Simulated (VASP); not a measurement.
Here is a VASP 6.6.1 calculation.

File INCAR:

```
ALGO = Normal
EDIFF = 1E-7
EDIFFG = -0.08
ENCUT = 500
GGA = PE
GGA_COMPAT = F
IBRION = 2
ISIF = 3
ISMEAR = 0
LASPH = T
LCHARG = F
LREAL = F
LWAVE = F
NELM = 120
NELMIN = 4
NSW = 36
PREC = Accurate
SIGMA = 0.2
```

The input KPOINTS:

```
k-points
0
Gamma
  5 5 5
```

The input POSCAR:

```
Zr2Cl
1.0
    4.2056581200      0.0000000000      0.0000000000
   -2.1028290600      3.6422067700      0.0000000000
    0.0000000000      0.0000000000      4.0618808100
Zr Cl
2 1
Direct
    0.3333333300      0.6666666700      0.5000000000
    0.6666666700      0.3333333300      0.5000000000
    0.0000000000      0.0000000000      0.5000000000
```

Potentials or basis: VASP PAW PBE potentials, release 64 (Zr_sv, Cl).

The run is started by

```sh
$ cat potpaw_PBE.64/Zr_sv/POTCAR potpaw_PBE.64/Cl/POTCAR > POTCAR
$ mpirun -np 1 vasp_std > vasp.out
```

(1) Estimate the relaxed cell.

(2) What does it give for the relaxed volume?

## Answers

(1) a = 5.092 Å, b = 5.092 Å, c = 3.026 Å, α = 90.00°, β = 90.00°, γ = 120.00°.

(2) 22.65 Å³/atom.

Caveat: a cell axis changed by over 15 % at a fixed basis, so the end point is rough.

The PBE cell relaxation behind this (3 atoms in its input) took 5.5 min of wall time on one MPI rank of Intel Xeon (Emerald Rapids). The host was shared with other jobs, which can slow a run.
